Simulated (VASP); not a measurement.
# SrAlH3 (Pmm2) in VASP: single point with PBE

Aim: the single point of SrAlH3 with PBE.

Program: VASP 6.6.1. These are calculated values, not measurements. Logs are shortened: lines on timing, memory, paths and dates and some standing lists are left out, and cuts for length are marked.

## 1. The cell of the first run

The structure is orthorhombic, space group Pmm2 (No. 25). Conventional cell: a = 4.585 Å, b = 4.585 Å, c = 4.585 Å, α = 90.00°, β = 90.00°, γ = 90.00°. Sr (site symmetry mm2) has 6 H at 2.29 Å within 3.0 Å. Al (site symmetry mm2) has 12 H at 3.24 to 3.25 Å and 8 Sr at 3.97 Å within 4.3 Å. H (site symmetry mm2) has 2 Sr at 2.29 Å within 3.0 Å. H (site symmetry mm2) has 2 Sr at 2.29 Å within 3.0 Å. H (site symmetry mm2) has 2 Sr at 2.29 Å within 3.0 Å.

## 2. Single point, PBE

Input file INCAR:

```
ALGO     = Normal         # electronic algorithm
EDIFF    = 1E-6           # SCF threshold, eV
ENCUT    = 500            # plane-wave cutoff, eV
GGA      = PE             # functional
GGA_COMPAT= False        
ISIF     = 2              # what is computed and relaxed
ISMEAR   = -1             # smearing method
LASPH    = True           # aspherical terms in the spheres
LCHARG   = False          # write CHGCAR
LREAL    = False          # projectors in reciprocal space
LWAVE    = False          # write WAVECAR
NBANDS   = 16             # bands
NELM     = 120            # most SCF steps
PREC     = Accurate       # precision mode
SIGMA    = 0.1            # smearing width, eV
```

Input file KPOINTS:

```
k-points
0
Gamma
  6 6 6
```

Input file POSCAR:

```
SrAlH3
1.0
    4.5854620000      0.0000000000      0.0000000000
    0.0000000000      4.5854620000      0.0000000000
    0.0000000000      0.0000000000      4.5854620000
Sr Al H
1 1 3
Direct
    0.5000000000      0.5000000000      0.5000000000
    0.0000000000      0.0000000000      0.0000000000
    0.0000000000      0.5000000000      0.5000000000
    0.5021808053      0.5000000000      0.0000000000
    0.5000000000      0.0000000000      0.5000000000
```

Potentials or basis: VASP PAW PBE potentials, release 64 (Sr_sv, Al, H).

Started as:

```
> cat potpaw_PBE.64/Sr_sv/POTCAR potpaw_PBE.64/Al/POTCAR potpaw_PBE.64/H/POTCAR > POTCAR
> mpirun -np 1 vasp_std > vasp.out
```

OUTCAR:

```text
EDIFF = 1E-6
   ENCUT = 500
   GGA = PE
   ISIF = 2
   ISMEAR = -1
   LASPH = True
   LREAL = False
   NELM = 120
   PREC = Accurate

 ion  position               nearest neighbor table
   1  0.500  0.500  0.500-   3 2.29   5 2.29   5 2.29   3 2.29   4 2.29   4 2.29   2 3.97   2 3.97
                             2 3.97   2 3.97   2 3.97   2 3.97   2 3.97   2 3.97
   2  0.000  0.000  0.000-   1 3.97   1 3.97   1 3.97   1 3.97   1 3.97   1 3.97   1 3.97   1 3.97

   3  0.000  0.500  0.500-   1 2.29   1 2.29
   4  0.502  0.500  0.000-   1 2.29   1 2.29
   5  0.500  0.000  0.500-   1 2.29   1 2.29

  LATTYP: Found a simple cubic cell.
 ALAT       =     4.5854620000

  Lattice vectors:

 A1 = (   4.5854620000,   0.0000000000,   0.0000000000)
 A2 = (   0.0000000000,   4.5854620000,   0.0000000000)
 A3 = (   0.0000000000,   0.0000000000,   4.5854620000)

Analysis of symmetry for initial positions (statically):
=====================================================================
 Subroutine PRICEL returns:
 Original cell was already a primitive cell.

 Routine SETGRP: Setting up the symmetry group for a
 simple cubic supercell.

 Subroutine GETGRP returns: Found  4 space group operations
 (whereof  4 operations were pure point group operations)
 out of a pool of 48 trial point group operations.

The static configuration has the point symmetry C_2v.

Analysis of symmetry for dynamics (positions and initial velocities):
=====================================================================
 Subroutine PRICEL returns:
 Original cell was already a primitive cell.

 Routine SETGRP: Setting up the symmetry group for a
 simple cubic supercell.

 Subroutine GETGRP returns: Found  4 space group operations
 (whereof  4 operations were pure point group operations)
 out of a pool of 48 trial point group operations.

The dynamic configuration has the point symmetry C_2v.

 Subroutine INISYM returns: Found  4 space group operations
 (whereof  4 operations are pure point group operations),
 and found     1 'primitive' translations

----------------------------------------------------------------------------------------

                                     Primitive cell

  volume of cell :      96.4160

  direct lattice vectors                    reciprocal lattice vectors
     4.585462000  0.000000000  0.000000000     0.218080534  0.000000000  0.000000000
     0.000000000  4.585462000  0.000000000     0.000000000  0.218080534  0.000000000
     0.000000000  0.000000000  4.585462000     0.000000000  0.000000000  0.218080534

  length of vectors
     4.585462000  4.585462000  4.585462000     0.218080534  0.218080534  0.218080534

  position of ions in fractional coordinates (direct lattice)
     0.500000000  0.500000000  0.500000000
     0.000000000  0.000000000  0.000000000
     0.000000000  0.500000000  0.500000000
     0.502180805  0.500000000  0.000000000
     0.500000000  0.000000000  0.500000000

  ion indices of the primitive-cell ions
   primitive index   ion index
                 1           1
                 2           2
                 3           3
                 4           4
                 5           5

----------------------------------------------------------------------------------------

 KPOINTS: k-points

Automatic generation of k-mesh.
 Grid dimensions read from file:
 generate k-points for:    6    6    6

 Generating k-lattice:

  Cartesian coordinates                     Fractional coordinates (reciprocal lattice)
     0.036346756  0.000000000  0.000000000     0.166666667  0.000000000  0.000000000
     0.000000000  0.036346756  0.000000000     0.000000000  0.166666667  0.000000000
     0.000000000  0.000000000  0.036346756     0.000000000  0.000000000  0.166666667

  Length of vectors
     0.036346756  0.036346756  0.036346756

  Shift w.r.t. Gamma in fractional coordinates (k-lattice)
     0.000000000  0.000000000  0.000000000

 Subroutine IBZKPT returns following result:
 ===========================================

 Found     64 irreducible k-points:

 Following reciprocal coordinates:
            Coordinates               Weight
  0.000000  0.000000  0.000000      1.000000
  0.166667  0.000000  0.000000      2.000000
  0.000000  0.166667  0.000000      2.000000
  0.000000  0.000000  0.166667      2.000000
  0.333333  0.000000  0.000000      2.000000
  0.000000  0.333333  0.000000      2.000000
[... 16 lines left out ...]
 -0.166667  0.500000  0.000000      2.000000
  0.500000  0.000000  0.166667      2.000000
 [... further k-points ...]
   k-points           NKPTS =     64   k-points in BZ     NKDIM =     64   number of bands    NBANDS=     16
   number of dos      NEDOS =    301   number of ions     NIONS =      5
   total plane-waves  NPLWV =  46656
   dimension x,y,z NGX =    36 NGY =   36 NGZ =   36
   dimension x,y,z NGXF=    72 NGYF=   72 NGZF=   72
   ions per type =               1   1   3
   NGX,Y,Z   is equivalent  to a cutoff of  13.05, 13.05, 13.05 a.u.
   NGXF,Y,Z  is equivalent  to a cutoff of  26.10, 26.10, 26.10 a.u.
 SYSTEM =  unknown system
   PREC   = accura    normal or accurate (medium, high low for compatibility)
   ISTART =      0    job   : 0-new  1-cont  2-samecut
   ICHARG =      2    charge: 1-file 2-atom 10-const
   ISPIN  =      1    spin polarized calculation?
   LNONCOLLINEAR =      F non collinear calculations
   LSORBIT =      F    spin-orbit coupling
   LASPH  =      T    aspherical Exc in radial PAW
   ENCUT  =  500.0 eV  36.75 Ry    6.06 a.u.   8.36  8.36  8.36*2*pi/ulx,y,z
   NELM   =    120;   NELMIN=  2; NELMDL= -5     # of ELM steps
   EDIFF  = 0.1E-05   stopping-criterion for ELM
   LREAL  =      F    real-space projection
   EDIFFG = 0.1E-04   stopping-criterion for IOM
   NSW    =      0    number of steps for IOM
   IBRION =     -1    ionic relax: 0-MD 1-quasi-New 2-CG
   NFREE  =      0    steps in history (QN), initial steepest desc. (CG)
   ISIF   =      2    stress and relaxation
   ISYM   =      2    0-nonsym 1-usesym 2-fastsym
   POTIM  = 0.5000    time-step for ionic-motion
   TEBEG  =    0.0;   TEEND  =   0.0 temperature during run
   PSTRESS=    0.0 pullay stress
   NELECT =      16.0000    total number of electrons
   NUPDOWN=      -1.0000    fix difference up-down
   EMIN   =  10.00;   EMAX   =-10.00  energy-range for DOS
   EFERMI =   0.00;   METHOD = LEGACY
   ISMEAR =    -1;   SIGMA  =   0.10  broadening in eV -4-tet -1-fermi 0-gaus
   EFERMI_NEDOS =   21; number of points for ismear=-14 and -15
   IALGO  =     38    algorithm
   IMIX   =      4    mixing-type and parameters
     AMIX     =   0.40;   BMIX     =  1.00
     AMIX_MAG =   1.60;   BMIX_MAG =  1.00
  volume/ion in A,a.u.               =      19.28       130.13
  Fermi-wavevector in a.u.,A,eV,Ry     =   0.899632  1.700059 11.011717  0.809338
  Thomas-Fermi vector in A             =   2.022490
   LORBIT       =      0    0 simple, 1 ext, 2 COOP (PROOUT), +10 PAW based schemes
   GGA     = PE    functional components
   LHFCALC =     F    Hartree Fock is set to
   AEXX    =    0.0000 exact exchange contribution
   IVDW    =     0    specifies the selected vdW correction
   LEPSILON=     F    determine dielectric tensor
   LRPA    =     F    only Hartree local field effects (RPA)
 non-spin polarized calculation
  energy-cutoff  :      500.00
  volume of cell :       96.42
 maximum number of plane-waves:      2470
 NGX is ok and might be reduce to    36

 number of electron      16.0000002 magnetization

 Free energy of the ion-electron system (eV)
  ---------------------------------------------------
  ext. energy  EPLUGINS =         0.00000000
  ---------------------------------------------------
  free energy    TOTEN  =       -13.94136801 eV

  energy without entropy =      -13.93476577  energy(sigma->0) =      -13.93806689

 E-fermi :   0.4571     XC(G=0):  -7.7164

 val. band max:        0.4202715215   @ k =   0.5000   0.0000   0.0000
 cond. band min:       0.5012607283   @ k =   0.5000   0.5000   0.5000
 fundamental gap:      0.0809892068
 Fermi energy:         0.4571281318

 k-point     1 :       0.0000    0.0000    0.0000
  band No.  band energies     occupation
      1     -33.2191      2.00000
      2     -15.2820      2.00000
      3     -15.2819      2.00000
      4     -15.2819      2.00000
      5      -5.1750      2.00000
      6      -1.5247      2.00000
[... 8 lines left out ...]
     15       7.7725      0.00000
     16       7.7726      0.00000

 k-point     2 :       0.1667    0.0000    0.0000
  band No.  band energies     occupation
      1     -33.2182      2.00000
      2     -15.3145      2.00000
      3     -15.2805      2.00000
      4     -15.2805      2.00000
      5      -4.9735      2.00000
      6      -1.6042      2.00000
[... 8 lines left out ...]
     15       7.0472      0.00000
     16       8.3238      0.00000

 k-point     3 :       0.0000    0.1667    0.0000
  band No.  band energies     occupation
      1     -33.2182      2.00000
      2     -15.3145      2.00000
      3     -15.2805      2.00000
      4     -15.2805      2.00000
      5      -4.9735      2.00000
      6      -1.6042      2.00000
[... 8 lines left out ...]
     15       7.0472      0.00000
     16       8.3239      0.00000

 k-point     4 :       0.0000    0.0000    0.1667
  band No.  band energies     occupation
      1     -33.2182      2.00000
      2     -15.3145      2.00000
      3     -15.2805      2.00000
      4     -15.2805      2.00000
      5      -4.9735      2.00000
      6      -1.6042      2.00000
[... 8 lines left out ...]
     15       7.0471      0.00000
     16       8.3239      0.00000

 k-point     5 :       0.3333    0.0000    0.0000
  band No.  band energies     occupation
      1     -33.2166      2.00000
      2     -15.3784      2.00000
      3     -15.2775      2.00000
      4     -15.2775      2.00000
      5      -4.4141      2.00000
      6      -2.3687      2.00000
[... 8 lines left out ...]
     15       6.6397      0.00000
     16       7.6286      0.00000

 k-point     6 :       0.0000    0.3333    0.0000
  band No.  band energies     occupation
      1     -33.2166      2.00000
      2     -15.3784      2.00000
      3     -15.2775      2.00000
      4     -15.2775      2.00000
      5      -4.4141      2.00000
      6      -2.3687      2.00000
[... 8 lines left out ...]
     15       6.6396      0.00000
     16       7.6286      0.00000
[... 267 lines left out ...]
 k-point    21 :       0.0000    0.5000    0.1667
  band No.  band energies     occupation
      1     -33.2149      2.00000
      2     -15.4074      2.00000
      3     -15.3077      2.00000
      4     -15.2746      2.00000
      5      -3.6934      2.00000
      6      -2.9176      2.00000
[... 8 lines left out ...]
     15       6.5907      0.00000
     16       6.8160      0.00000

 k-point    22 :       0.1667    0.0000    0.5000
  band No.  band energies     occupation
      1     -33.2149      2.00000
      2     -15.4074      2.00000
      3     -15.3076      2.00000
      4     -15.2746      2.00000
      5      -3.6934      2.00000
      6      -2.9176      2.00000
[... 8 lines left out ...]
     15       6.5907      0.00000
     16       6.8160      0.00000

 k-point    23 :      -0.1667    0.5000    0.0000
  band No.  band energies     occupation
      1     -33.2149      2.00000
      2     -15.4074      2.00000
      3     -15.3076      2.00000
      4     -15.2746      2.00000
      5      -3.6934      2.00000
      6      -2.9176      2.00000
[... 8 lines left out ...]
     15       6.5907      0.00000
     16       6.8160      0.00000

 k-point    24 :       0.5000    0.0000    0.1667
  band No.  band energies     occupation
      1     -33.2149      2.00000
      2     -15.4074      2.00000
      3     -15.3077      2.00000
      4     -15.2746      2.00000
      5      -3.6934      2.00000
      6      -2.9176      2.00000
[... 8 lines left out ...]
     15       6.5907      0.00000
     16       6.8160      0.00000

 [... further k-points ...]

------------------------ aborting loop because EDIFF is reached ----------------------------------------

  FORCE on cell =-STRESS in cart. coord.  units (eV):
  Direction    XX          YY          ZZ          XY          YZ          ZX
  --------------------------------------------------------------------------------------
  -------------------------------------------------------------------------------------
  Total        0.0272943      0.0269467      0.0267797      0.0000000      0.0000000      0.0000000
  in kB        0.4535589      0.4477824      0.4450074      0.0000000      0.0000000      0.0000000
  external PRESSURE =       0.4487829 kB  Pullay stress =       0.0000000 kB

 VOLUME and BASIS-vectors are now :
 -----------------------------------------------------------------------------
  energy-cutoff  :      500.00
  volume of cell :       96.42
      direct lattice vectors                 reciprocal lattice vectors
     4.585462000  0.000000000  0.000000000     0.218080534  0.000000000  0.000000000
     0.000000000  4.585462000  0.000000000     0.000000000  0.218080534  0.000000000
     0.000000000  0.000000000  4.585462000     0.000000000  0.000000000  0.218080534

 POSITION                                       TOTAL-FORCE (eV/Angst)
 -----------------------------------------------------------------------------------
      2.29273      2.29273      2.29273        -0.001358      0.000000      0.000000
      0.00000      0.00000      0.00000        -0.009996      0.000000      0.000000
      0.00000      2.29273      2.29273         0.001358      0.000000      0.000000
      2.30273      2.29273      0.00000         0.008660      0.000000      0.000000
      2.29273      0.00000      2.29273         0.001335      0.000000      0.000000
 -----------------------------------------------------------------------------------
    total drift:                               -0.000063      0.000000      0.000000

  FREE ENERGIE OF THE ION-ELECTRON SYSTEM (eV)
  ---------------------------------------------------
  free  energy   TOTEN  =       -13.9413680112 eV

  energy  without entropy=      -13.9347657690  energy(sigma->0) =      -13.93806689
```

It took 43 s on 1 thread of Intel Xeon 8481C, shared host; peak memory 0.27 GiB.

Results:

| Item | Value |
| --- | --- |
| Free energy | -13.9414 eV |
| Pressure | 0.0 GPa |
| Largest force | 0.010 eV/Å |
| Band gap on the k mesh | 0.08 eV (least direct gap 1.08 eV) |

Forces in eV/Å, atoms in the order of the input:
```
Sr  -0.001  0.000  0.000
Al  -0.010  0.000  0.000
H    0.001  0.000  0.000
H    0.009  0.000  0.000
H    0.001  0.000  0.000
```

A k mesh can miss the band edges.
